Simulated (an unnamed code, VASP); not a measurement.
## One calculation of La, two programs

```
La
1.0
    -2.06323    2.06323    2.06323
     2.06323   -2.06323    2.06323
     2.06323    2.06323   -2.06323
La
1
Cartesian
  0.0000 0.0000 0.0000
```

Alike in both runs: task single point; functional RPBE; k mesh 12 × 12 × 12; occupations fermi-dirac, width 0.1 eV; no spin polarisation.

```csv
,VASP,unnamed code
version,VASP 6.6.1,unnamed code
potentials or method,"VASP PAW PBE potentials, release 64 (La)","plane waves (420 eV) with PAW, scalar-relativistic"
plane-wave cutoff (eV),520,420
valence electrons in the cell,11,11
```

```tsv
	VASP	unnamed code	unnamed code less VASP
pressure (GPa)	3.7	3.7	-0.04
```

VASP's potentials were made for PBE, not for RPBE. With one functional, cell and mesh, what is left measures potentials, basis and numerics.

Spin-orbit coupling is off throughout.

Run times:

|  | VASP | unnamed code |
| --- | --- | --- |
| wall time | not given | 0.94 s |
| run on | 1 core | 2 threads |
| processor | Intel Xeon Platinum 8259CL (Skylake/Cascade Lake) | Arm Neoverse V1 |
| launch command | `mpirun -np 1 vasp_std > vasp.out` | not recorded |

Each time is that of a single run on a host shared with other jobs, which can slow it. A time includes anything else that the run computed. The unnamed code was a development build. These times show the scale of the cost.
